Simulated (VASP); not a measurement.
# InP in VASP: a series of runs

Runs on InP. Level: LDA. Tasks: single point.

Program: VASP 6.6.1. These are calculated values, not measurements. Logs are shortened: lines on timing, memory, paths and dates and some standing lists are left out, and cuts for length are marked.

### 1 The cell of the first run

The cell holds a slab with vacuum, 2 atoms: a = 4.212 Å, b = 4.212 Å, c = 28.000 Å, α = 90.00°, β = 90.00°, γ = 120.00°.

### 2 Single point, LDA

File INCAR:

```
SYSTEM = InP
PREC     = Accurate       ! precision mode
ENCUT    = 400            ! plane-wave cutoff, eV
EDIFF    = 1E-6           ! SCF threshold, eV
ISMEAR   = 0              ! smearing method
SIGMA    = 0.02           ! smearing width, eV
LREAL    = .FALSE.        ! projectors in reciprocal space
LASPH    = .TRUE.         ! aspherical terms in the spheres
NELM     = 120            ! most SCF steps
ALGO     = Normal         ! electronic algorithm
ISIF     = 2              ! what is computed and relaxed
LWAVE    = .FALSE.        ! write WAVECAR
LCHARG   = .FALSE.        ! write CHGCAR
LDIPOL   = .TRUE.       
IDIPOL   = 3            
DIPOL    = 0.5 0.5 0.500
GGA      = CA             ! functional
NBANDS   = 16             ! bands
GGA_COMPAT= .FALSE.      
NELMDL   = -8
```

File KPOINTS:

```
Automatic mesh
0
G
  9 9 1
  0 0 0
```

File POSCAR:

```
InP
1.0
    4.2120000000      0.0000000000      0.0000000000
   -2.1060000000      3.6476990007      0.0000000000
    0.0000000000      0.0000000000     28.0000000000
In P
1 1
Direct
    0.3333333333      0.6666666667      0.5000000000
    0.6666666667      0.3333333333      0.5000000000
```

Potentials or basis: VASP PAW LDA potentials, release 64 (In_d, P).

Launch:

```
$ cat potpaw_LDA.64/In_d/POTCAR potpaw_LDA.64/P/POTCAR > POTCAR
$ mpirun -np 1 vasp_std > vasp.out
```

OUTCAR:

```text
SYSTEM = InP
   PREC = Accurate
   ENCUT = 400
   EDIFF = 1E-6
   ISMEAR = 0
   LREAL = .FALSE.
   LASPH = .TRUE.
   NELM = 120
   ISIF = 2
   GGA = CA
   NELMDL = -8

 ion  position               nearest neighbor table
   1  0.333  0.667  0.500-   2 2.43   2 2.43   2 2.43
   2  0.667  0.333  0.500-   1 2.43   1 2.43   1 2.43

  LATTYP: Found a hexagonal cell.
 ALAT       =     4.2120000000
 C/A-ratio  =     6.6476733143

  Lattice vectors:

 A1 = (   4.2120000000,   0.0000000000,   0.0000000000)
 A2 = (  -2.1060000000,   3.6476990007,   0.0000000000)
 A3 = (   0.0000000000,   0.0000000000,  28.0000000000)

Analysis of symmetry for initial positions (statically):
=====================================================================
 Subroutine PRICEL returns:
 Original cell was already a primitive cell.

 Routine SETGRP: Setting up the symmetry group for a
 hexagonal supercell.

 Subroutine GETGRP returns: Found 12 space group operations
 (whereof 12 operations were pure point group operations)
 out of a pool of 24 trial point group operations.

The static configuration has the point symmetry D_3h.

Analysis of symmetry for dynamics (positions and initial velocities):
=====================================================================
 Subroutine PRICEL returns:
 Original cell was already a primitive cell.

 Routine SETGRP: Setting up the symmetry group for a
 hexagonal supercell.

 Subroutine GETGRP returns: Found 12 space group operations
 (whereof 12 operations were pure point group operations)
 out of a pool of 24 trial point group operations.

The dynamic configuration has the point symmetry D_3h.

 Subroutine INISYM returns: Found 12 space group operations
 (whereof 12 operations are pure point group operations),
 and found     1 'primitive' translations

----------------------------------------------------------------------------------------

                                     Primitive cell

  volume of cell :     430.1950

  direct lattice vectors                    reciprocal lattice vectors
     4.212000000  0.000000000  0.000000000     0.237416904  0.137072713  0.000000000
    -2.106000000  3.647699001  0.000000000     0.000000000  0.274145427  0.000000000
     0.000000000  0.000000000 28.000000000     0.000000000  0.000000000  0.035714286

  length of vectors
     4.212000000  4.212000000 28.000000000     0.274145427  0.274145427  0.035714286

  position of ions in fractional coordinates (direct lattice)
     0.333333333  0.666666667  0.500000000
     0.666666667  0.333333333  0.500000000
[... 70 lines left out ...]
   ISIF   =      2    stress and relaxation
   ISYM   =      2    0-nonsym 1-usesym 2-fastsym
   POTIM  = 0.5000    time-step for ionic-motion
   TEBEG  =    0.0;   TEEND  =   0.0 temperature during run
   PSTRESS=    0.0 pullay stress
   NELECT =      18.0000    total number of electrons
   NUPDOWN=      -1.0000    fix difference up-down
   EMIN   =  10.00;   EMAX   =-10.00  energy-range for DOS
   EFERMI =   0.00;   METHOD = LEGACY
   ISMEAR =     0;   SIGMA  =   0.02  broadening in eV -4-tet -1-fermi 0-gaus
   EFERMI_NEDOS =   21; number of points for ismear=-14 and -15
   IALGO  =     38    algorithm
   IMIX   =      4    mixing-type and parameters
     AMIX     =   0.40;   BMIX     =  1.00
     AMIX_MAG =   1.60;   BMIX_MAG =  1.00
  volume/ion in A,a.u.               =     215.10      1451.55
  Fermi-wavevector in a.u.,A,eV,Ry     =   0.568343  1.074013  4.394870  0.323014
  Thomas-Fermi vector in A             =   1.607530
   LORBIT       =      0    0 simple, 1 ext, 2 COOP (PROOUT), +10 PAW based schemes
   GGA     = CA    functional components
   LHFCALC =     F    Hartree Fock is set to
   AEXX    =    0.0000 exact exchange contribution
   IVDW    =     0    specifies the selected vdW correction
   LEPSILON=     F    determine dielectric tensor
   LRPA    =     F    only Hartree local field effects (RPA)
 non-spin polarized calculation
 Gauss-broadening in eV      SIGMA  =   0.02
  energy-cutoff  :      400.00
  volume of cell :      430.20
 maximum number of plane-waves:      7854
 NGX is ok and might be reduce to    28
   NGX = 13   NGY = 13   NGZ = 91

 number of electron      17.9999990 magnetization

 dipolmoment           0.000000      0.000000      0.000000 electrons x Angstroem

 Free energy of the ion-electron system (eV)
  ---------------------------------------------------
  ext. energy  EPLUGINS =         0.00000000
  ---------------------------------------------------
  free energy    TOTEN  =        -8.50042441 eV

  energy without entropy =       -8.50042441  energy(sigma->0) =       -8.50042441

 E-fermi :  -4.0451     XC(G=0):  -1.5870

 val. band max:       -4.1500092032   @ k =   0.3333   0.3333   0.0000
 cond. band min:      -3.7534697945   @ k =   0.0000   0.0000   0.0000
 fundamental gap:      0.3965394087
 Fermi energy:        -4.0451269708

 k-point     1 :       0.0000    0.0000    0.0000
  band No.  band energies     occupation
      1     -18.6255      2.00000
      2     -18.4917      2.00000
      3     -18.4917      2.00000
      4     -18.3331      2.00000
      5     -18.3331      2.00000
      6     -14.5526      2.00000
[... 205 lines left out ...]
      3     -18.4106      2.00000
      4     -18.3586      2.00000
      5     -18.3489      2.00000
      6     -12.9970      2.00000
[... 8 lines left out ...]
     15       3.2949      0.00000
     16       3.9634      0.00000

------------------------ aborting loop because EDIFF is reached ----------------------------------------

 vacuum level on the upper side and lower side of the slab       (xc-potential included)        -0.008        -0.008

  FORCE on cell =-STRESS in cart. coord.  units (eV):
  Direction    XX          YY          ZZ          XY          YZ          ZX
  --------------------------------------------------------------------------------------
  -------------------------------------------------------------------------------------
  Total       -0.8398533     -0.8398533     -0.0173875      0.0000000      0.0000000      0.0000000
  in kB       -3.1278694     -3.1278694     -0.0647564      0.0000000      0.0000000      0.0000000
  external PRESSURE =      -2.1068317 kB  Pullay stress =       0.0000000 kB

 VOLUME and BASIS-vectors are now :
 -----------------------------------------------------------------------------
  energy-cutoff  :      400.00
  volume of cell :      430.20
      direct lattice vectors                 reciprocal lattice vectors
     4.212000000  0.000000000  0.000000000     0.237416904  0.137072713  0.000000000
    -2.106000000  3.647699001  0.000000000     0.000000000  0.274145427  0.000000000
     0.000000000  0.000000000 28.000000000     0.000000000  0.000000000  0.035714286

 POSITION                                       TOTAL-FORCE (eV/Angst)
 -----------------------------------------------------------------------------------
     -0.00000      2.43180     14.00000        -0.000000     -0.000000      0.000000
      2.10600      1.21590     14.00000         0.000000      0.000000      0.000000
 -----------------------------------------------------------------------------------
    total drift:                               -0.000001      0.000001     -0.000000

  FREE ENERGIE OF THE ION-ELECTRON SYSTEM (eV)
  ---------------------------------------------------
  free  energy   TOTEN  =        -8.5004244129 eV

  energy  without entropy=       -8.5004244129  energy(sigma->0) =       -8.50042441

 vacuum level on the upper side and lower side of the slab         1.186         1.186
```

OSZICAR:

```text
N       E                     dE             d eps       ncg     rms          rms(c)
DAV:   1     0.941331391251E+02    0.94133E+02   -0.59003E+03   464   0.624E+02
DAV:   2    -0.739790658438E-01   -0.94207E+02   -0.90705E+02   472   0.192E+02
DAV:   3    -0.893969549460E+01   -0.88657E+01   -0.87939E+01   544   0.642E+01
[... 18 lines left out ...]
DAV:  22    -0.850040918536E+01   -0.10854E-04   -0.37613E-07   408   0.252E-03    0.253E-03
DAV:  23    -0.850041895447E+01   -0.97691E-05   -0.38382E-07   392   0.179E-03    0.535E-04
DAV:  24    -0.850042211294E+01   -0.31585E-05   -0.68914E-08   432   0.150E-03    0.138E-03
DAV:  25    -0.850042386384E+01   -0.17509E-05   -0.36040E-08   384   0.856E-04    0.487E-04
DAV:  26    -0.850042441288E+01   -0.54904E-06   -0.59295E-09   400   0.455E-04
   1 F= -.85004244E+01 E0= -.85004244E+01  d E =-.317391E-15
```

stdout:

```text
POSCAR found type information on POSCAR InP
 POSCAR found :  2 types and       2 ions
 scaLAPACK will be used
 LDA part: xc-table for (Slater(with rela. corr.)+CA(PZ))
 , standard interpolation
 POSCAR, INCAR and KPOINTS ok, starting setup
 FFT: planning ... GRIDC
 FFT: planning ... GRID_SOFT
 FFT: planning ... GRID
 WAVECAR not read
 entering main loop
```

Wall time 1.8 min (1 thread of Intel Xeon 8481C, shared host); peak memory 0.32 GiB.

What came out:

```
Free energy            : -8.5004 eV
Band gap on the k mesh : 0.40 eV (least direct gap 1.01 eV)
```

Levels at points of the mesh, in eV from the valence-band top:
| k point | band 5 | band 6 | band 7 | band 8 | band 9 | band 10 | band 11 | band 12 | band 13 | band 14 |
| --- | --- | --- | --- | --- | --- | --- | --- | --- | --- | --- |
| (0.00, 0.00, 0.00) | -14.18 | -10.40 | -1.83 | -0.61 | -0.61 | 0.40 | 4.30 | 4.54 | 4.54 | 4.75 |

Caveat: semilocal functionals underestimate gaps, and a narrow one can read as zero; spin-orbit coupling is left out, which moves the levels of the heavy elements.

### 3 Single point, LDA

This run uses another cell than the first one.

File INCAR:

```
PREC = Accurate
ENCUT = 400
EDIFF = 1E-6
ISMEAR = 0
SIGMA = 0.02
LREAL = False
LASPH = True
NELM = 120
ALGO = Normal
ISIF = 2
LWAVE = False
LCHARG = False
LDIPOL = True
IDIPOL = 3
DIPOL = 0.5 0.5 0.500
GGA = CA
NBANDS = 16
GGA_COMPAT = False
NELMDL = -8
```

File KPOINTS:

```
Automatic mesh
0
Gamma
  9 9 1
```

File POSCAR:

```
InP
1.0
    4.2780000000      0.0000000000      0.0000000000
   -2.1390000000      3.7048566774      0.0000000000
    0.0000000000      0.0000000000     28.0000000000
In P
1 1
Direct
    0.3333333333      0.6666666667      0.5000000000
    0.6666666667      0.3333333333      0.5000000000
```

Potentials or basis: VASP PAW LDA potentials, release 64 (In_d, P).

Launch:

```
$ cat potpaw_LDA.64/In_d/POTCAR potpaw_LDA.64/P/POTCAR > POTCAR
$ mpirun -np 1 vasp_std > vasp.out
```

Run time: 2.5 min. Hardware: 1 thread of Intel Xeon 8481C, shared host; peak memory 0.32 GiB.

Results (log left out):

```yaml
Free_energy: -8.4556 eV
Band_gap_on_the_k_mesh: 0.07 eV (least direct gap 0.75 eV)
```

Levels at points of the mesh, in eV from the valence-band top:
```tsv
k point	band 7	band 8	band 9	band 10	band 11	band 12
(0.00, 0.00, 0.00)	-1.73	-0.69	-0.69	0.07	4.31	4.41
```

Caveat: semilocal functionals underestimate gaps, and a narrow one can read as zero; spin-orbit coupling is left out, which moves the levels of the heavy elements.
